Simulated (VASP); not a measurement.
# Si7P: single point with PBE

Si7P:

```
CELL_PARAMETERS angstrom
5.42000 0.00000 0.00000
0.00000 5.42000 0.00000
0.00000 0.00000 5.42000
ATOMIC_POSITIONS crystal
Si 0.00000 0.50000 0.50000
Si 0.75000 0.75000 0.25000
Si 0.50000 0.00000 0.50000
Si 0.75000 0.25000 0.75000
Si 0.50000 0.50000 0.00000
Si 0.25000 0.75000 0.75000
Si 0.25000 0.25000 0.25000
P 0.00000 0.00000 0.00000
```

- Program: VASP 6.6.1
- Task: single point
- Functional: PBE
- Potentials or basis: VASP PAW PBE potentials, release 64 (Si, P)
- Cutoff: 500 eV
- k mesh: 4 × 4 × 4
- Occupations: gaussian, width 0.1 eV
- Spin: no spin polarisation
- Dipole correction: no
- Further INCAR settings: ALGO = Normal; EDIFF = 1e-06; NBANDS = 26

```
Pressure               : 0.0 GPa
Band gap on the k mesh : zero (an odd number of electrons rules out a gap without spin polarisation)
```

Levels at points of the mesh, in eV from the Fermi level:
```csv
k point,band 15,band 16,band 17,band 18,band 19,band 20
"(0.00, 0.00, 0.00)",-1.27,-1.27,-0.89,-0.32,-0.32,-0.32
"(0.50, 0.00, 0.00)",-2.80,-2.80,-0.12,0.05,1.96,2.04
"(0.50, 0.50, 0.00)",-2.26,-2.23,0.92,0.98,1.56,1.56
"(0.50, 0.50, 0.50)",-2.10,-2.10,-0.76,0.56,0.56,0.56
```

Run time: 37 s on 1 thread of Intel Xeon 8481C (shared host), peak memory 0.24 GiB.

Caveat: an odd number of electrons without spin polarisation forces a metal; a magnetic or distorted state may lie lower.
